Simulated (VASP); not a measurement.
**Ta: single point with r2SCAN**

The system is Ta.

```
CELL_PARAMETERS angstrom
2.88799 0.00000 0.00000
-1.44399 2.50107 0.00000
0.00000 0.00000 5.11811
ATOMIC_POSITIONS crystal
Ta 0.66667 0.33333 0.75000
Ta 0.33333 0.66667 0.25000
```

This isn't the form of Ta at room conditions, which is bcc.

| Property | Result |
| --- | --- |
| Program | VASP 6.6.1 |
| Task | single point |
| Functional | r2SCAN |
| Potentials or basis | VASP PAW PBE potentials, release 64 (Ta_pv) |
| Cutoff | 520 eV |
| k mesh | 18 × 18 × 8 |
| Occupations | gaussian, width 0.1 eV |
| Spin | no spin polarisation |

| Item | Value |
| --- | --- |
| Pressure | 0.6 GPa |
| Band gap on the k mesh | zero (bands 11 and 12 overlap by 2.23 eV) |

Levels at points of the mesh, in eV from the Fermi level:
```csv
k point,band 8,band 9,band 10,band 11,band 12,band 13,band 14,band 15
"(0.00, 0.00, 0.00)",-5.20,-0.56,-0.27,0.68,0.68,1.29,1.29,3.26
"(0.50, 0.00, 0.00)",-4.11,-3.53,-0.63,-0.32,0.55,1.01,6.02,6.78
"(0.00, 0.00, 0.50)",-6.74,-1.29,-1.29,0.74,0.74,0.74,0.74,4.80
"(0.50, 0.00, 0.50)",-4.58,-2.43,-2.43,1.45,1.45,2.87,2.87,5.90
```

It took 9.8 min on 1 thread of Intel Xeon 8259CL (shared host), peak memory 0.25 GiB.

Caveat: the PAW data sets were made with another functional, which shifts forces and pressure a little; spin-orbit coupling is left out, which moves the levels of the heavy elements.
